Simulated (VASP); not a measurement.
Input of a VASP 6.6.1 run:

The input INCAR:

```
SYSTEM = Pt
PREC = Accurate ; ENCUT = 400
EDIFF = 1E-6 ; ISMEAR = -1
SIGMA = 0.05 ; LREAL = .False.
LASPH = .True. ; NELM = 120
ALGO = Normal ; ISIF = 2
LWAVE = .False. ; LCHARG = .True.
LDIPOL = .True. ; IDIPOL = 3
DIPOL = 0.5 0.5 0.500 ; GGA = PE
LELF = .True. ; LVHAR = .True.
LVACPOTAV = .True. ; NBANDS = 11
GGA_COMPAT = .False. ; NELMDL = -8
```

Contents of KPOINTS:

```
Automatic mesh
0
Gamma
  18 18 1
  0 0 0
```

POSCAR

```
Pt
1.0
    2.4764674790      0.0000000000      0.0000000000
   -1.2382337395      2.1446837484      0.0000000000
    0.0000000000      0.0000000000     16.0000000000
Pt
1
Direct
    0.0000000000      0.0000000000      0.5000000000
```

Potentials or basis: VASP PAW PBE potentials, release 64 (Pt).

The run is started by

```console
$ cat potpaw_PBE.64/Pt/POTCAR > POTCAR
$ mpirun -np 1 vasp_std > vasp.out
```

Task: What does it give for the band gap on the k mesh?

Result: Zero (bands 5 and 6 overlap by 2.35 eV).

Caveat: the cell differs from its parent crystal (plane stretched by 0.95); spin-orbit coupling is left out, which moves the levels of the heavy elements.

The PBE single point behind this took 13 s on one MPI rank of Intel Xeon 8481C. The host was shared with other jobs.
